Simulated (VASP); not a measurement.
Mn: relaxation of cell and atoms with PBEsol

Crystal: Mn.

```
CELL_PARAMETERS angstrom
-1.37447 1.37447 1.37447
1.37447 -1.37447 1.37447
1.37447 1.37447 -1.37447
ATOMIC_POSITIONS crystal
Mn 0.00000 0.00000 0.00000
```

This isn't the form of Mn at room conditions, which is a 58-atom cubic cell.

```json
{
  "Program": "VASP 6.6.1",
  "Task": "relaxation of cell and atoms",
  "Functional": "PBEsol",
  "Potentials or basis": "VASP PAW PBE potentials, release 64 (Mn_pv)",
  "Cutoff": "600 eV",
  "k mesh": "22 × 22 × 22",
  "Occupations": "gaussian, width 0.1 eV",
  "Spin": "no spin polarisation",
  "Dipole correction": "no",
  "Further INCAR settings": "ALGO = Normal; EDIFF = 1e-07; IBRION = 2; EDIFFG = -0.01; NSW = 80; ISIF = 3"
}
```

The pressure after relaxing is -0.1 GPa. The band gap on the k mesh is zero (an odd number of electrons rules out a gap without spin polarisation).

Final structure:
```
Mn
1.0
    -1.37447    1.37447    1.37447
     1.37447   -1.37447    1.37447
     1.37447    1.37447   -1.37447
Mn
1
Cartesian
  0.0000 0.0000 0.0000
```

Levels at points of the mesh, in eV from the Fermi level:
| k point | band 3 | band 4 | band 5 | band 6 | band 7 | band 8 | band 9 | band 10 |
| --- | --- | --- | --- | --- | --- | --- | --- | --- |
| (0.00, 0.00, 0.00) | -47.85 | -8.85 | -1.67 | -1.67 | -1.67 | 0.33 | 0.33 | 24.00 |
| (0.50, 0.00, 0.00) | -47.85 | -5.19 | -3.20 | 0.34 | 0.65 | 0.68 | 2.05 | 9.66 |
| (0.50, 0.50, 0.50) | -48.44 | -5.08 | -5.08 | 1.67 | 1.67 | 1.67 | 10.85 | 10.85 |

Run time: 34 s on 1 thread of Intel Xeon 8259CL, on a shared host, peak memory 0.16 GiB.

Caveat: the relaxation stopped at its first step, so nothing moved; the PAW data sets were made with another functional, which shifts forces and pressure a little; the run has no spin polarisation. Spin polarisation is off, so any magnetic state and its effect on volume and gap are missing.
